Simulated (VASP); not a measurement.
Input of a VASP 6.6.1 run:

The input INCAR:

```
SYSTEM = BaMg2B2
ALGO     = Fast           ! electronic algorithm
EDIFF    = 1E-6           ! SCF threshold, eV
ENCUT    = 520            ! plane-wave cutoff, eV
GGA      = PE             ! functional
ISIF     = 2              ! what is computed and relaxed
ISMEAR   = 0              ! smearing method
LASPH    = .True.         ! aspherical terms in the spheres
LCHARG   = .False.        ! write CHGCAR
LREAL    = .False.        ! projectors in reciprocal space
LWAVE    = .False.        ! write WAVECAR
NBANDS   = 18             ! bands
NELM     = 80             ! most SCF steps
PREC     = Accurate       ! precision mode
SIGMA    = 0.1            ! smearing width, eV
```

Contents of KPOINTS:

```
k-points
0
Gamma
  10 10 10
  0 0 0
```

File POSCAR:

```
BaMg2B2
1.0
    0.0000000000      3.1381408138      4.6437899366
    3.1385539672      0.0000000000      4.6437899366
    3.1385539672      3.1381408138      0.0000000000
Ba Mg B
1 2 2
Direct
    0.0000000000      0.0000000000      0.0000000000
    0.2500000000      0.2500000000      0.2500000000
    0.7500000000      0.7500000000      0.7500000000
    0.5889930074      0.5889930074      0.4110069926
    0.4110069926      0.4110069926      0.5889930074
```

Potentials or basis: VASP PAW PBE potentials, release 64 (Ba_sv, Mg, B).

Run with:

```sh
$ cat potpaw_PBE.64/Ba_sv/POTCAR potpaw_PBE.64/Mg/POTCAR potpaw_PBE.64/B/POTCAR > POTCAR
$ mpirun -np 1 vasp_std > vasp.out
```

Question: Estimate the band gap on the k mesh.

Answer: Zero (bands 10 and 11 overlap by 1.63 eV).

Question: What does it give for the largest force?

Answer: 0.025 eV/Å.

Forces in eV/Å, atoms in the order of the input:
```
Ba   0.000  0.000  0.000
Mg   0.000  0.000  0.000
Mg   0.000  0.000  0.000
B    0.000  0.000  0.025
B    0.000  0.000 -0.025
```

Caveat: spin-orbit coupling is left out, which moves the levels of the heavy elements.

The PBE single point behind this (5 atoms in its input) took 4.1 min of wall time on one MPI rank of Intel Xeon 6975P-C (Granite Rapids). The host was shared with other jobs.
